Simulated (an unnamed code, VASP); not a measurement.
**S in VASP and in the unnamed code**

```xyz
8
Lattice="16.8299 0.0000 0.0000 0.0000 16.8299 0.0000 0.0000 0.0000 20.4475" Properties=species:S:1:pos:R:3 pbc="T T T"
S     6.0367    8.4149    8.5081
S     6.7333    6.7333    9.4857
S     6.7333   10.0966    9.4857
S     8.4149    6.0367    8.5081
S     8.4149   10.7932    8.5081
S    10.0966    6.7333    9.4857
S    10.0966   10.0966    9.4857
S    10.7932    8.4149    8.5081
```

Alike in both runs: functional PBE; dispersion D3(BJ); k mesh 2 × 2 × 1; occupations gaussian, width 0.02 eV; no spin polarisation.

The unnamed code relaxed the structure, and its values are those at the end. VASP's run is a single point on that final structure, the one shown.

|  | VASP | unnamed code |
| --- | --- | --- |
| version | VASP 6.6.1 | unnamed code |
| potentials or method | VASP PAW PBE potentials, release 64 (S) | scalar-relativistic, plane waves, PAW |
| plane-wave cutoff (eV) | 520 | 420 |
| valence electrons in the cell | 48 | 48 |

VASP gave:

* gap on the k mesh at the Fermi level (eV): 3.36
* least direct gap on the mesh (eV): 3.36
* rms of the force components (eV/Å): 0.075

Q: Estimate the unnamed code's values.

A: gap on the k mesh at the Fermi level (eV): 3.31; least direct gap on the mesh (eV): 3.31; rms of the force components (eV/Å): 0.011.

How long it took:

- unnamed code: 92 s of wall time on 2 threads of an Arm Neoverse V1, started by `dft run input.yaml --threads 2 --pin off --max-ram 5120MiB --backend cpu --events-out ev --progress --plain --runs-dir out`.

Each time is that of a single run on a shared host, so it is rough. The unnamed code's time covers its whole relaxation, of 4 steps. The unnamed code was a development build.
